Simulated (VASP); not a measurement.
# Sc (P6_3/mmc) in VASP: notebook

The runs below take Sc through single point, relaxation of cell and atoms, with r2SCAN.

Everything below comes from runs of VASP 6.6.1. Logs are shortened: lines on timing, memory, paths and dates and some standing lists are left out, and cuts for length are marked.

## Step 1: The cell of the first run

Symmetry: P6_3/mmc, No. 194, hexagonal system. Conventional cell: a = 5.086 Å, b = 5.086 Å, c = 4.824 Å, α = 90.00°, β = 90.00°, γ = 120.00°. Within 3.2 Å of Sc (site symmetry -6m2) lie 5 Sc at 2.41 to 2.94 Å. Sc (site symmetry -6m2) has 15 Sc at 2.94 to 3.80 Å within 3.9 Å.

## Step 2: Single point, r2SCAN

File POSCAR:

```
Sc
1.0
    5.0864826202      0.0000000000      0.0000000000
   -2.5432413101      4.4050231650      0.0000000000
    0.0000000000      0.0000000000      4.8240494264
Sc
4
Direct
    0.0000000000      0.0000000000      0.2500000000
    0.0000000000      0.0000000000      0.7500000000
    0.3333333333      0.6666666667      0.7500000000
    0.6666666667      0.3333333333      0.2500000000
```

File INCAR.step1:

```
SYSTEM = Sc
PREC = Accurate
ENCUT = 520
ISMEAR = 0
SIGMA = 0.1
LREAL = .FALSE.
LASPH = .TRUE.
NELM = 100
NBANDS = 30
GGA = PE
ALGO = Normal
EDIFF = 1E-4
LWAVE = .TRUE.
LCHARG = .FALSE.
```

File INCAR.step2:

```
SYSTEM = Sc
PREC = Accurate
ENCUT = 520
EDIFF = 1E-6
ISMEAR = 0
SIGMA = 0.1
LREAL = .FALSE.
LASPH = .TRUE.
NELM = 100
ALGO = Normal
ISIF = 2
LWAVE = .FALSE.
LCHARG = .FALSE.
METAGGA = R2SCAN
LMIXTAU = .TRUE.
NBANDS = 30
ISTART = 1
```

File KPOINTS:

```
regular mesh
0
G
  6 6 4
  0 0 0
```

Potentials or basis: VASP PAW PBE potentials, release 64 (Sc_sv).

Command:

```
cat potpaw_PBE.64/Sc_sv/POTCAR > POTCAR
cp INCAR.step1 INCAR
mpirun -np 1 vasp_std > vasp.out
cp INCAR.step2 INCAR
mpirun -np 1 vasp_std > vasp.out
```

OUTCAR:

```text
SYSTEM = Sc
   PREC = Accurate
   ENCUT = 520
   EDIFF = 1E-6
   ISMEAR = 0
   LREAL = .FALSE.
   LASPH = .TRUE.
   NELM = 100
   ISIF = 2
   METAGGA = R2SCAN
   ISTART = 1

 ion  position               nearest neighbor table
   1  0.000  0.000  0.250-   2 2.41   2 2.41   4 2.94   4 2.94   4 2.94
   2  0.000  0.000  0.750-   1 2.41   1 2.41   3 2.94   3 2.94   3 2.94
   3  0.333  0.667  0.750-   2 2.94   2 2.94   2 2.94
   4  0.667  0.333  0.250-   1 2.94   1 2.94   1 2.94

  LATTYP: Found a hexagonal cell.
 ALAT       =     5.0864826202
 C/A-ratio  =     0.9484057622

  Lattice vectors:

 A1 = (   5.0864826202,   0.0000000000,   0.0000000000)
 A2 = (  -2.5432413101,   4.4050231650,   0.0000000000)
 A3 = (   0.0000000000,   0.0000000000,   4.8240494264)

Analysis of symmetry for initial positions (statically):
=====================================================================
 Subroutine PRICEL returns:
 Original cell was already a primitive cell.

 Routine SETGRP: Setting up the symmetry group for a
 hexagonal supercell.

 Subroutine GETGRP returns: Found 24 space group operations
 (whereof 12 operations were pure point group operations)
 out of a pool of 24 trial point group operations.

The static configuration has the point symmetry D_3d.
 The point group associated with its full space group is D_6h.

Analysis of symmetry for dynamics (positions and initial velocities):
=====================================================================
 Subroutine PRICEL returns:
 Original cell was already a primitive cell.

 Routine SETGRP: Setting up the symmetry group for a
 hexagonal supercell.

 Subroutine GETGRP returns: Found 24 space group operations
 (whereof 12 operations were pure point group operations)
 out of a pool of 24 trial point group operations.

The dynamic configuration has the point symmetry D_3d.
 The point group associated with its full space group is D_6h.

 Subroutine INISYM returns: Found 24 space group operations
 (whereof 12 operations are pure point group operations),
 and found     1 'primitive' translations

----------------------------------------------------------------------------------------

                                     Primitive cell

  volume of cell :     108.0880

  direct lattice vectors                    reciprocal lattice vectors
     5.086482620  0.000000000  0.000000000     0.196599512  0.113506781  0.000000000
    -2.543241310  4.405023165  0.000000000     0.000000000  0.227013562  0.000000000
     0.000000000  0.000000000  4.824049426     0.000000000  0.000000000  0.207294725

  length of vectors
     5.086482620  5.086482620  4.824049426     0.227013562  0.227013562  0.207294725

  position of ions in fractional coordinates (direct lattice)
     0.000000000  0.000000000  0.250000000
     0.000000000  0.000000000  0.750000000
     0.333333333  0.666666667  0.750000000
     0.666666667  0.333333333  0.250000000

  ion indices of the primitive-cell ions
   primitive index   ion index
                 1           1
                 2           2
                 3           3
                 4           4

----------------------------------------------------------------------------------------

 KPOINTS: regular mesh

Automatic generation of k-mesh.
 Grid dimensions read from file:
 generate k-points for:    6    6    4

 Generating k-lattice:

  Cartesian coordinates                     Fractional coordinates (reciprocal lattice)
     0.032766585  0.018917797  0.000000000     0.166666667  0.000000000  0.000000000
     0.000000000  0.037835594  0.000000000     0.000000000  0.166666667  0.000000000
     0.000000000  0.000000000  0.051823681     0.000000000  0.000000000  0.250000000

  Length of vectors
     0.037835594  0.037835594  0.051823681

  Shift w.r.t. Gamma in fractional coordinates (k-lattice)
     0.000000000  0.000000000  0.000000000

 Subroutine IBZKPT returns following result:
 ===========================================

 Found     21 irreducible k-points:

 Following reciprocal coordinates:
            Coordinates               Weight
  0.000000  0.000000  0.000000      1.000000
  0.166667  0.000000  0.000000      6.000000
  0.333333  0.000000  0.000000      6.000000
  0.500000  0.000000  0.000000      3.000000
  0.166667  0.166667  0.000000      6.000000
  0.333333  0.166667  0.000000     12.000000
[... 13 lines left out ...]
  0.333333  0.166667  0.500000     12.000000
  0.333333  0.333333  0.500000      2.000000
   k-points           NKPTS =     21   k-points in BZ     NKDIM =     21   number of bands    NBANDS=     30
   number of dos      NEDOS =    301   number of ions     NIONS =      4
   total plane-waves  NPLWV =  57600
   dimension x,y,z NGX =    40 NGY =   40 NGZ =   36
   dimension x,y,z NGXF=    80 NGYF=   80 NGZF=   72
   ions per type =               4
   NGX,Y,Z   is equivalent  to a cutoff of  13.07, 13.07, 12.41 a.u.
   NGXF,Y,Z  is equivalent  to a cutoff of  26.15, 26.15, 24.81 a.u.
 SYSTEM =  Sc
   PREC   = accura    normal or accurate (medium, high low for compatibility)
   ISTART =      1    job   : 0-new  1-cont  2-samecut
   ICHARG =      0    charge: 1-file 2-atom 10-const
   ISPIN  =      1    spin polarized calculation?
   LNONCOLLINEAR =      F non collinear calculations
   LSORBIT =      F    spin-orbit coupling
   LASPH  =      T    aspherical Exc in radial PAW
   ENCUT  =  520.0 eV  38.22 Ry    6.18 a.u.   9.46  9.46  8.97*2*pi/ulx,y,z
   NELM   =    100;   NELMIN=  2; NELMDL=  0     # of ELM steps
   EDIFF  = 0.1E-05   stopping-criterion for ELM
   LREAL  =      F    real-space projection
   EDIFFG = 0.1E-04   stopping-criterion for IOM
   NSW    =      0    number of steps for IOM
   IBRION =     -1    ionic relax: 0-MD 1-quasi-New 2-CG
   NFREE  =      0    steps in history (QN), initial steepest desc. (CG)
   ISIF   =      2    stress and relaxation
   ISYM   =      2    0-nonsym 1-usesym 2-fastsym
   POTIM  = 0.5000    time-step for ionic-motion
   TEBEG  =    0.0;   TEEND  =   0.0 temperature during run
   PSTRESS=    0.0 pullay stress
   NELECT =      44.0000    total number of electrons
   NUPDOWN=      -1.0000    fix difference up-down
   EMIN   =  10.00;   EMAX   =-10.00  energy-range for DOS
   EFERMI =   0.00;   METHOD = LEGACY
   ISMEAR =     0;   SIGMA  =   0.10  broadening in eV -4-tet -1-fermi 0-gaus
   EFERMI_NEDOS =   21; number of points for ismear=-14 and -15
   IALGO  =     38    algorithm
   IMIX   =      4    mixing-type and parameters
     AMIX     =   0.40;   BMIX     =  1.00
     AMIX_MAG =   1.60;   BMIX_MAG =  1.00
  volume/ion in A,a.u.               =      27.02       182.35
  Fermi-wavevector in a.u.,A,eV,Ry     =   1.213295  2.292796 20.028942  1.472086
  Thomas-Fermi vector in A             =   2.348752
   LORBIT       =      0    0 simple, 1 ext, 2 COOP (PROOUT), +10 PAW based schemes
   METAGGA = R2SCAN    functional components
   LHFCALC =     F    Hartree Fock is set to
   AEXX    =    0.0000 exact exchange contribution
   IVDW    =     0    specifies the selected vdW correction
   LEPSILON=     F    determine dielectric tensor
   LRPA    =     F    only Hartree local field effects (RPA)
 non-spin polarized calculation
 Gauss-broadening in eV      SIGMA  =   0.10
  energy-cutoff  :      520.00
  volume of cell :      108.09
 maximum number of plane-waves:      2936
 NGX is ok and might be reduce to    40

 number of electron      44.0000006 magnetization

 Free energy of the ion-electron system (eV)
  ---------------------------------------------------
  ext. energy  EPLUGINS =         0.00000000
  ---------------------------------------------------
  free energy    TOTEN  =       -41.77251129 eV

  energy without entropy =      -41.75452445  energy(sigma->0) =      -41.76351787

 E-fermi :   3.0605     XC(G=0): -10.0649

 val. band max:        3.0211879077   @ k =   0.0000   0.0000   0.2500
 cond. band min:       3.0718904810   @ k =   0.0000   0.0000   0.0000
 fundamental gap:      0.0507025733
 Fermi energy:         3.0605117471

 k-point     1 :       0.0000    0.0000    0.0000
  band No.  band energies     occupation
      1     -49.1406      2.00000
      2     -49.1306      2.00000
      3     -48.2618      2.00000
      4     -47.7569      2.00000
      5     -27.1118      2.00000
      6     -26.8621      2.00000
[... 22 lines left out ...]
     29       4.7067      0.00000
     30       4.8139      0.00000

 k-point     2 :       0.1667    0.0000    0.0000
  band No.  band energies     occupation
      1     -49.1394      2.00000
      2     -49.1308      2.00000
      3     -48.2626      2.00000
      4     -47.7573      2.00000
      5     -27.1090      2.00000
      6     -26.8767      2.00000
[... 22 lines left out ...]
     29       4.5354      0.00000
     30       4.6147      0.00000

 k-point     3 :       0.3333    0.0000    0.0000
  band No.  band energies     occupation
      1     -49.1366      2.00000
      2     -49.1314      2.00000
      3     -48.2642      2.00000
      4     -47.7581      2.00000
      5     -27.1034      2.00000
      6     -26.8934      2.00000
[... 22 lines left out ...]
     29       4.8609      0.00000
     30       4.8978      0.00000

 k-point     4 :       0.5000    0.0000    0.0000
  band No.  band energies     occupation
      1     -49.1348      2.00000
      2     -49.1322      2.00000
      3     -48.2651      2.00000
      4     -47.7585      2.00000
      5     -27.1005      2.00000
      6     -26.9001      2.00000
[... 22 lines left out ...]
     29       4.6168      0.00000
     30       5.2594      0.00000

 k-point     5 :       0.1667    0.1667    0.0000
  band No.  band energies     occupation
      1     -49.1374      2.00000
      2     -49.1312      2.00000
      3     -48.2638      2.00000
      4     -47.7579      2.00000
      5     -27.1048      2.00000
      6     -26.8799      2.00000
[... 22 lines left out ...]
     29       4.8847      0.00000
     30       4.9346      0.00000
[... 427 lines left out ...]
     29       5.6519      0.00000
     30       5.6519      0.00000

 k-point    19 :       0.1667    0.1667    0.5000
  band No.  band energies     occupation
      1     -49.1341      2.00000
      2     -49.1341      2.00000
      3     -48.0172      2.00000
      4     -48.0172      2.00000
      5     -26.8636      2.00000
      6     -26.8636      2.00000
[... 22 lines left out ...]
     29       5.5542      0.00000
     30       5.5551      0.00000

 k-point    20 :       0.3333    0.1667    0.5000
  band No.  band energies     occupation
      1     -49.1334      2.00000
      2     -49.1334      2.00000
      3     -48.0181      2.00000
      4     -48.0181      2.00000
      5     -26.8704      2.00000
      6     -26.8704      2.00000
[... 22 lines left out ...]
     29       5.5891      0.00000
     30       5.5892      0.00000

 k-point    21 :       0.3333    0.3333    0.5000
  band No.  band energies     occupation
      1     -49.1332      2.00000
      2     -49.1332      2.00000
      3     -48.0183      2.00000
      4     -48.0183      2.00000
      5     -26.8758      2.00000
      6     -26.8758      2.00000
[... 22 lines left out ...]
     29       5.5472      0.00000
     30       5.5473      0.00000

------------------------ aborting loop because EDIFF is reached ----------------------------------------

  FORCE on cell =-STRESS in cart. coord.  units (eV):
  Direction    XX          YY          ZZ          XY          YZ          ZX
  --------------------------------------------------------------------------------------
  -------------------------------------------------------------------------------------
  Total        0.0747877      0.0747877      0.3421938      0.0000000      0.0000000      0.0000000
  in kB        1.1085704      1.1085704      5.0723033      0.0000000      0.0000000      0.0000000
  external PRESSURE =       2.4298147 kB  Pullay stress =       0.0000000 kB

 VOLUME and BASIS-vectors are now :
 -----------------------------------------------------------------------------
  energy-cutoff  :      520.00
  volume of cell :      108.09
      direct lattice vectors                 reciprocal lattice vectors
     5.086482620  0.000000000  0.000000000     0.196599512  0.113506781  0.000000000
    -2.543241310  4.405023165  0.000000000     0.000000000  0.227013562  0.000000000
     0.000000000  0.000000000  4.824049426     0.000000000  0.000000000  0.207294725

 POSITION                                       TOTAL-FORCE (eV/Angst)
 -----------------------------------------------------------------------------------
      0.00000      0.00000      1.20601         0.000000     -0.000000      0.000000
      0.00000      0.00000      3.61804         0.000000      0.000000      0.000000
     -0.00000      2.93668      3.61804        -0.000000      0.000000     -0.000000
      2.54324      1.46834      1.20601         0.000000     -0.000000     -0.000000
 -----------------------------------------------------------------------------------
    total drift:                                0.000000     -0.000000      0.000000

  FREE ENERGIE OF THE ION-ELECTRON SYSTEM (eV)
  ---------------------------------------------------
  free  energy   TOTEN  =       -41.7725112854 eV

  energy  without entropy=      -41.7545244476  energy(sigma->0) =      -41.76351787
```

Run time: 5.2 min. Hardware: 1 thread of AMD EPYC 7R43 (Zen 3), shared host; peak memory 0.22 GiB.

Results:

- Free energy: -41.7725 eV
- Pressure: 0.2 GPa
- Band gap on the k mesh: zero (filled and empty bands touch)

Caveat: the PAW data sets were made with another functional, which shifts forces and pressure a little.

## Step 3: Relaxation of cell and atoms, r2SCAN

This run uses another cell than the first one, of 26.66 Å³/atom.

File POSCAR:

```
Sc
1.0
    5.1601210270      0.0000000000      0.0000000000
   -2.5800605135      4.4687958960      0.0000000000
    0.0000000000      0.0000000000      4.6248092858
Sc
4
Direct
    0.0000000000      0.0000000000      0.2500000000
    0.0000000000      0.0000000000      0.7500000000
    0.3333333333      0.6666666667      0.7500000000
    0.6666666667      0.3333333333      0.2500000000
```

File INCAR.step1:

```
PREC = Accurate ; ENCUT = 600
ISMEAR = 0 ; SIGMA = 0.1
LREAL = F ; LASPH = T
NELM = 80 ; GGA = PE
ALGO = Normal ; EDIFF = 1E-4
LWAVE = T ; LCHARG = F
```

File INCAR.step2:

```
PREC = Accurate ; ENCUT = 600
EDIFF = 1E-6 ; ISMEAR = 0
SIGMA = 0.1 ; LREAL = F
LASPH = T ; NELM = 80
ALGO = Normal ; ISIF = 3
LWAVE = F ; LCHARG = F
METAGGA = R2SCAN ; LMIXTAU = T
IBRION = 2 ; NSW = 90
EDIFFG = -0.04 ; ISTART = 1
```

File KPOINTS:

```
Automatic mesh
0
Gamma
  6 6 4
```

Potentials or basis: VASP PAW PBE potentials, release 64 (Sc_sv).

Command:

```
cat potpaw_PBE.64/Sc_sv/POTCAR > POTCAR
cp INCAR.step1 INCAR
mpirun -np 1 vasp_std > vasp.out
cp INCAR.step2 INCAR
mpirun -np 1 vasp_std > vasp.out
```

Run time: 21 min. Hardware: 1 thread of AMD EPYC 7R43 (Zen 3), shared host; peak memory 0.27 GiB.

Results (log left out):

- Free energy: -41.7751 eV
- Relaxed volume: 27.28 Å³/atom
- Relaxed cell: a = 5.096 Å, b = 5.096 Å, c = 4.853 Å, α = 90.00°, β = 90.00°, γ = 120.00°
- Space group after relaxing (to 0.1 Å): P6_3/mmc (No. 194)
- Energy gained by relaxing: 21.3 meV/atom
- Ionic steps: 3
- Pressure after relaxing: -0.1 GPa
- Band gap on the k mesh: zero (filled and empty bands touch)

Step by step:
```csv
step,energy change (eV),largest force (eV/Å),pressure (GPa),volume (Å³)
1,0.0000,0.0000,0.77,106.65
2,-0.0805,0.0000,0.11,108.55
3,-0.0851,0.0000,-0.07,109.14
```

Final structure:
```xyz
4
Lattice="5.0956 0.0000 0.0000 -2.5478 4.4129 0.0000 0.0000 0.0000 4.8535" Properties=species:S:1:pos:R:3 pbc="T T T"
Sc    0.0000    0.0000    1.2134
Sc    0.0000    0.0000    3.6401
Sc    0.0000    2.9419    3.6401
Sc    2.5478    1.4710    1.2134
```

Levels at points of the mesh, in eV from the Fermi level:
```tsv
k point	band 20	band 21	band 22	band 23	band 24	band 25
(0.00, 0.00, 0.00)	-0.50	-0.35	0.02	0.02	0.23	0.23
(0.50, 0.00, 0.00)	-1.20	-1.20	-0.09	0.30	0.39	0.86
(0.00, 0.00, 0.50)	-0.42	-0.42	-0.42	0.96	0.96	0.96
(0.50, 0.00, 0.50)	-1.32	-0.34	-0.34	0.07	0.07	0.63
```

Caveat: the PAW data sets were made with another functional, which shifts forces and pressure a little.

The gap in the log of VASP goes by the Fermi energy; the results here count the filled bands.